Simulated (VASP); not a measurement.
# Cd3HgTe4 (P-43m) in VASP: notebook

The runs below take Cd3HgTe4 through single point, with PBE.

All numbers are computed with VASP 6.6.1; they aren't measurements. Logs are shortened: lines on timing, memory, paths and dates and some standing lists are left out, and cuts for length are marked.

## 1. The cell of the first run

Symmetry: P-43m, No. 215, cubic system. The conventional cell has a = 6.629 Å, b = 6.629 Å, c = 6.629 Å, α = 90.00°, β = 90.00°, γ = 90.00°. Within 3.8 Å of Cd (site symmetry -42m) lie 4 Te at 2.87 Å. Within 3.8 Å of Hg (site symmetry -43m) lie 4 Te at 2.88 Å. Within 3.8 Å of Te (site symmetry 3m) lie 3 Cd at 2.87 Å and 1 Hg at 2.88 Å.

## 2. Single point, PBE

INCAR

```
PREC     = Accurate       # precision mode
ENCUT    = 520            # plane-wave cutoff, eV
EDIFF    = 1E-6           # SCF threshold, eV
ISMEAR   = 0              # smearing method
SIGMA    = 0.1            # smearing width, eV
LREAL    = False          # projectors in reciprocal space
LASPH    = True           # aspherical terms in the spheres
NELM     = 80             # most SCF steps
ALGO     = Normal         # electronic algorithm
ISIF     = 2              # what is computed and relaxed
LWAVE    = False          # write WAVECAR
LCHARG   = False          # write CHGCAR
GGA      = PE             # functional
NBANDS   = 46             # bands
```

KPOINTS

```
regular mesh
0
Gamma
  4 4 4
```

POSCAR

```
Cd3HgTe4
1.0
    6.6293392000      0.0000000000      0.0000000000
    0.0000000000      6.6293392000      0.0000000000
    0.0000000000      0.0000000000      6.6293392000
Cd Hg Te
3 1 4
Direct
    0.0000000000      0.5000000000      0.5000000000
    0.5000000000      0.0000000000      0.5000000000
    0.5000000000      0.5000000000      0.0000000000
    0.0000000000      0.0000000000      0.0000000000
    0.7490520000      0.7490520000      0.2509480000
    0.7490520000      0.2509480000      0.7490520000
    0.2509480000      0.7490520000      0.7490520000
    0.2509480000      0.2509480000      0.2509480000
```

Potentials or basis: VASP PAW PBE potentials, release 64 (Cd, Hg, Te).

Launch:

```
cat potpaw_PBE.64/Cd/POTCAR potpaw_PBE.64/Hg/POTCAR potpaw_PBE.64/Te/POTCAR > POTCAR
mpirun -np 1 vasp_std > vasp.out
```

OUTCAR:

```text
PREC = Accurate
   ENCUT = 520
   EDIFF = 1E-6
   ISMEAR = 0
   LREAL = False
   LASPH = True
   NELM = 80
   ISIF = 2
   GGA = PE

 ion  position               nearest neighbor table
   1  0.000  0.500  0.500-   5 2.87   6 2.87   7 2.87   8 2.87
   2  0.500  0.000  0.500-   5 2.87   6 2.87   7 2.87   8 2.87
   3  0.500  0.500  0.000-   5 2.87   6 2.87   7 2.87   8 2.87
   4  0.000  0.000  0.000-   5 2.88   6 2.88   7 2.88   8 2.88
   5  0.749  0.749  0.251-   1 2.87   2 2.87   3 2.87   4 2.88
   6  0.749  0.251  0.749-   1 2.87   2 2.87   3 2.87   4 2.88
   7  0.251  0.749  0.749-   1 2.87   2 2.87   3 2.87   4 2.88
   8  0.251  0.251  0.251-   1 2.87   2 2.87   3 2.87   4 2.88

  LATTYP: Found a simple cubic cell.
 ALAT       =     6.6293392000

  Lattice vectors:

 A1 = (   6.6293392000,   0.0000000000,   0.0000000000)
 A2 = (   0.0000000000,   6.6293392000,   0.0000000000)
 A3 = (   0.0000000000,   0.0000000000,   6.6293392000)

Analysis of symmetry for initial positions (statically):
=====================================================================
 Subroutine PRICEL returns:
 Original cell was already a primitive cell.

 Routine SETGRP: Setting up the symmetry group for a
 simple cubic supercell.

 Subroutine GETGRP returns: Found 24 space group operations
 (whereof 24 operations were pure point group operations)
 out of a pool of 48 trial point group operations.

The static configuration has the point symmetry T_d .

Analysis of symmetry for dynamics (positions and initial velocities):
=====================================================================
 Subroutine PRICEL returns:
 Original cell was already a primitive cell.

 Routine SETGRP: Setting up the symmetry group for a
 simple cubic supercell.

 Subroutine GETGRP returns: Found 24 space group operations
 (whereof 24 operations were pure point group operations)
 out of a pool of 48 trial point group operations.

The dynamic configuration has the point symmetry T_d .

 Subroutine INISYM returns: Found 24 space group operations
 (whereof 24 operations are pure point group operations),
 and found     1 'primitive' translations

----------------------------------------------------------------------------------------

                                     Primitive cell

  volume of cell :     291.3471

  direct lattice vectors                    reciprocal lattice vectors
     6.629339200  0.000000000  0.000000000     0.150844597  0.000000000  0.000000000
     0.000000000  6.629339200  0.000000000     0.000000000  0.150844597  0.000000000
     0.000000000  0.000000000  6.629339200     0.000000000  0.000000000  0.150844597

  length of vectors
     6.629339200  6.629339200  6.629339200     0.150844597  0.150844597  0.150844597

  position of ions in fractional coordinates (direct lattice)
     0.000000000  0.500000000  0.500000000
     0.500000000  0.000000000  0.500000000
     0.500000000  0.500000000  0.000000000
     0.000000000  0.000000000  0.000000000
     0.749052000  0.749052000  0.250948000
     0.749052000  0.250948000  0.749052000
     0.250948000  0.749052000  0.749052000
     0.250948000  0.250948000  0.250948000

  ion indices of the primitive-cell ions
   primitive index   ion index
                 1           1
                 2           2
                 3           3
                 4           4
                 5           5
                 6           6
                 7           7
                 8           8

----------------------------------------------------------------------------------------

 KPOINTS: regular mesh

Automatic generation of k-mesh.
 Grid dimensions read from file:
 generate k-points for:    4    4    4

 Generating k-lattice:

  Cartesian coordinates                     Fractional coordinates (reciprocal lattice)
     0.037711149  0.000000000  0.000000000     0.250000000  0.000000000  0.000000000
     0.000000000  0.037711149  0.000000000     0.000000000  0.250000000  0.000000000
     0.000000000  0.000000000  0.037711149     0.000000000  0.000000000  0.250000000

  Length of vectors
     0.037711149  0.037711149  0.037711149

  Shift w.r.t. Gamma in fractional coordinates (k-lattice)
     0.000000000  0.000000000  0.000000000

 Subroutine IBZKPT returns following result:
 ===========================================

 Found     10 irreducible k-points:

 Following reciprocal coordinates:
            Coordinates               Weight
  0.000000  0.000000  0.000000      1.000000
  0.250000  0.000000  0.000000      6.000000
  0.500000  0.000000  0.000000      3.000000
  0.250000  0.250000  0.000000     12.000000
  0.500000  0.250000  0.000000     12.000000
  0.500000  0.500000  0.000000      3.000000
  0.250000  0.250000  0.250000      8.000000
  0.500000  0.250000  0.250000     12.000000
  0.500000  0.500000  0.250000      6.000000
  0.500000  0.500000  0.500000      1.000000
   k-points           NKPTS =     10   k-points in BZ     NKDIM =     10   number of bands    NBANDS=     46
   number of dos      NEDOS =    301   number of ions     NIONS =      8
   total plane-waves  NPLWV = 125000
   dimension x,y,z NGX =    50 NGY =   50 NGZ =   50
   dimension x,y,z NGXF=   100 NGYF=  100 NGZF=  100
   ions per type =               3   1   4
   NGX,Y,Z   is equivalent  to a cutoff of  12.54, 12.54, 12.54 a.u.
   NGXF,Y,Z  is equivalent  to a cutoff of  25.08, 25.08, 25.08 a.u.
 SYSTEM =  unknown system
   PREC   = accura    normal or accurate (medium, high low for compatibility)
   ISTART =      0    job   : 0-new  1-cont  2-samecut
   ICHARG =      2    charge: 1-file 2-atom 10-const
   ISPIN  =      1    spin polarized calculation?
   LNONCOLLINEAR =      F non collinear calculations
   LSORBIT =      F    spin-orbit coupling
   LASPH  =      T    aspherical Exc in radial PAW
   ENCUT  =  520.0 eV  38.22 Ry    6.18 a.u.  12.33 12.33 12.33*2*pi/ulx,y,z
   NELM   =     80;   NELMIN=  2; NELMDL= -5     # of ELM steps
   EDIFF  = 0.1E-05   stopping-criterion for ELM
   LREAL  =      F    real-space projection
   EDIFFG = 0.1E-04   stopping-criterion for IOM
   NSW    =      0    number of steps for IOM
   IBRION =     -1    ionic relax: 0-MD 1-quasi-New 2-CG
   NFREE  =      0    steps in history (QN), initial steepest desc. (CG)
   ISIF   =      2    stress and relaxation
   ISYM   =      2    0-nonsym 1-usesym 2-fastsym
   POTIM  = 0.5000    time-step for ionic-motion
   TEBEG  =    0.0;   TEEND  =   0.0 temperature during run
   PSTRESS=    0.0 pullay stress
   NELECT =      72.0000    total number of electrons
   NUPDOWN=      -1.0000    fix difference up-down
   EMIN   =  10.00;   EMAX   =-10.00  energy-range for DOS
   EFERMI =   0.00;   METHOD = LEGACY
   ISMEAR =     0;   SIGMA  =   0.10  broadening in eV -4-tet -1-fermi 0-gaus
   EFERMI_NEDOS =   21; number of points for ismear=-14 and -15
   IALGO  =     38    algorithm
   IMIX   =      4    mixing-type and parameters
     AMIX     =   0.40;   BMIX     =  1.00
     AMIX_MAG =   1.60;   BMIX_MAG =  1.00
  volume/ion in A,a.u.               =      36.42       245.76
  Fermi-wavevector in a.u.,A,eV,Ry     =   1.027343  1.941397 14.360044  1.055433
  Thomas-Fermi vector in A             =   2.161283
   LORBIT       =      0    0 simple, 1 ext, 2 COOP (PROOUT), +10 PAW based schemes
   GGA     = PE    functional components
   LHFCALC =     F    Hartree Fock is set to
   AEXX    =    0.0000 exact exchange contribution
   IVDW    =     0    specifies the selected vdW correction
   LEPSILON=     F    determine dielectric tensor
   LRPA    =     F    only Hartree local field effects (RPA)
 non-spin polarized calculation
 Gauss-broadening in eV      SIGMA  =   0.10
  energy-cutoff  :      520.00
  volume of cell :      291.35
 maximum number of plane-waves:      7884
 NGX is ok and might be reduce to    50

 number of electron      72.0000023 magnetization

 Free energy of the ion-electron system (eV)
  ---------------------------------------------------
  ext. energy  EPLUGINS =         0.00000000
  ---------------------------------------------------
  free energy    TOTEN  =       -18.05794708 eV

  energy without entropy =      -18.05659912  energy(sigma->0) =      -18.05727310

 E-fermi :   2.0086     XC(G=0):  -8.3153

 val. band max:        1.8977617959   @ k =   0.0000   0.0000   0.0000
 cond. band min:       2.0745128314   @ k =   0.0000   0.0000   0.0000
 fundamental gap:      0.1767510355
 Fermi energy:         2.0086234592

 k-point     1 :       0.0000    0.0000    0.0000
  band No.  band energies     occupation
      1      -9.0770      2.00000
      2      -8.5855      2.00000
      3      -8.5855      2.00000
      4      -8.5855      2.00000
      5      -6.2383      2.00000
      6      -6.2383      2.00000
[... 38 lines left out ...]
     45       6.4697      0.00000
     46       6.4697      0.00000

 k-point     2 :       0.2500    0.0000    0.0000
  band No.  band energies     occupation
      1      -9.0058      2.00000
      2      -8.6552      2.00000
      3      -8.5860      2.00000
      4      -8.5860      2.00000
      5      -6.2298      2.00000
      6      -6.2298      2.00000
[... 38 lines left out ...]
     45       6.9881      0.00000
     46       6.9881      0.00000

 k-point     3 :       0.5000    0.0000    0.0000
  band No.  band energies     occupation
      1      -8.8534      2.00000
      2      -8.8063      2.00000
      3      -8.5867      2.00000
      4      -8.5867      2.00000
      5      -6.2130      2.00000
      6      -6.2130      2.00000
[... 332 lines left out ...]
     45       7.2551      0.00000
     46       7.3301      0.00000

 k-point    10 :       0.5000    0.5000    0.5000
  band No.  band energies     occupation
      1      -8.7434      2.00000
      2      -8.6895      2.00000
      3      -8.6895      2.00000
      4      -8.6895      2.00000
      5      -6.2259      2.00000
      6      -6.2259      2.00000
[... 38 lines left out ...]
     45       7.0889      0.00000
     46       7.0889      0.00000

------------------------ aborting loop because EDIFF is reached ----------------------------------------

  FORCE on cell =-STRESS in cart. coord.  units (eV):
  Direction    XX          YY          ZZ          XY          YZ          ZX
  --------------------------------------------------------------------------------------
  -------------------------------------------------------------------------------------
  Total        0.0857959      0.0857959      0.0857959     -0.0000000      0.0000000      0.0000000
  in kB        0.4718094      0.4718094      0.4718094     -0.0000000      0.0000000      0.0000000
  external PRESSURE =       0.4718094 kB  Pullay stress =       0.0000000 kB

 VOLUME and BASIS-vectors are now :
 -----------------------------------------------------------------------------
  energy-cutoff  :      520.00
  volume of cell :      291.35
      direct lattice vectors                 reciprocal lattice vectors
     6.629339200  0.000000000  0.000000000     0.150844597  0.000000000  0.000000000
     0.000000000  6.629339200  0.000000000     0.000000000  0.150844597  0.000000000
     0.000000000  0.000000000  6.629339200     0.000000000  0.000000000  0.150844597

 POSITION                                       TOTAL-FORCE (eV/Angst)
 -----------------------------------------------------------------------------------
      0.00000      3.31467      3.31467        -0.000000     -0.000000      0.000000
      3.31467      0.00000      3.31467        -0.000000     -0.000000      0.000000
      3.31467      3.31467      0.00000        -0.000000     -0.000000      0.000000
      0.00000      0.00000      0.00000        -0.000000     -0.000000      0.000000
      4.96572      4.96572      1.66362         0.002695      0.002695     -0.002695
      4.96572      1.66362      4.96572         0.002695     -0.002695      0.002695
      1.66362      4.96572      4.96572        -0.002695      0.002695      0.002695
      1.66362      1.66362      1.66362        -0.002695     -0.002695     -0.002695
 -----------------------------------------------------------------------------------
    total drift:                               -0.000000     -0.000000     -0.000000

  FREE ENERGIE OF THE ION-ELECTRON SYSTEM (eV)
  ---------------------------------------------------
  free  energy   TOTEN  =       -18.0579470788 eV

  energy  without entropy=      -18.0565991216  energy(sigma->0) =      -18.05727310
```

Run time: 3.4 min. Hardware: 1 thread of Intel Xeon Platinum 8259CL at 2.50GHz (Skylake/Cascade Lake), shared host; peak memory 0.41 GiB.

What came out:

- Free energy: -18.0579 eV
- Pressure: 0.0 GPa
- Largest force: 0.005 eV/Å
- Band gap on the k mesh: 0.18 eV

Forces in eV/Å, atoms in the order of the input:
```
Cd   0.000  0.000  0.000
Cd   0.000  0.000  0.000
Cd   0.000  0.000  0.000
Hg   0.000  0.000  0.000
Te   0.003  0.003 -0.003
Te   0.003 -0.003  0.003
Te  -0.003  0.003  0.003
Te  -0.003 -0.003 -0.003
```

Caveat: spin-orbit coupling is left out, which moves the levels of the heavy elements.

## 3. Single point, PBE

INCAR

```
PREC = Accurate
ENCUT = 520
EDIFF = 1E-6
ISMEAR = 0
SIGMA = 0.2
LREAL = False
LASPH = True
NELM = 100
ALGO = Normal
ISIF = 2
LWAVE = False
LCHARG = False
GGA = PE
NBANDS = 46
```

KPOINTS is that of step 2.

POSCAR is that of step 2.

Potentials or basis: VASP PAW PBE potentials, release 64 (Cd, Hg, Te).

Launch:

```
cat potpaw_PBE.64/Cd/POTCAR potpaw_PBE.64/Hg/POTCAR potpaw_PBE.64/Te/POTCAR > POTCAR
mpirun -np 1 vasp_std > vasp.out
```

It took 4 min on 1 thread of Intel Xeon Platinum 8259CL at 2.50GHz (Skylake/Cascade Lake), shared host; peak memory 0.41 GiB.

It converged, with:

| Property | Result |
| --- | --- |
| Free energy | -18.0601 eV |
| Pressure | 0.1 GPa |
| Largest force | 0.004 eV/Å |
| Band gap on the k mesh | 0.18 eV |

Forces in eV/Å, atoms in the order of the input:
```
Cd   0.000  0.000  0.000
Cd   0.000  0.000  0.000
Cd   0.000  0.000  0.000
Hg   0.000  0.000  0.000
Te   0.003  0.003 -0.003
Te   0.003 -0.003  0.003
Te  -0.003  0.003  0.003
Te  -0.003 -0.003 -0.003
```

Levels at points of the mesh, in eV from the valence-band top:
| k point | band 32 | band 33 | band 34 | band 35 | band 36 | band 37 | band 38 | band 39 | band 40 | band 41 |
| --- | --- | --- | --- | --- | --- | --- | --- | --- | --- | --- |
| (0.00, 0.00, 0.00) | -1.70 | -1.70 | 0.00 | 0.00 | 0.00 | 0.18 | 2.10 | 2.69 | 2.69 | 2.74 |
| (0.50, 0.00, 0.00) | -2.02 | -1.05 | -1.05 | -0.93 | -0.93 | 2.27 | 2.72 | 3.31 | 3.35 | 3.70 |
| (0.50, 0.50, 0.00) | -1.91 | -0.84 | -0.75 | -0.70 | -0.70 | 2.23 | 2.90 | 2.90 | 2.97 | 5.09 |
| (0.50, 0.50, 0.50) | -0.76 | -0.76 | -0.63 | -0.63 | -0.63 | 0.89 | 1.69 | 1.69 | 1.69 | 5.11 |

Caveat: spin-orbit coupling is left out, which moves the levels of the heavy elements.

[end of part 1 of 2]
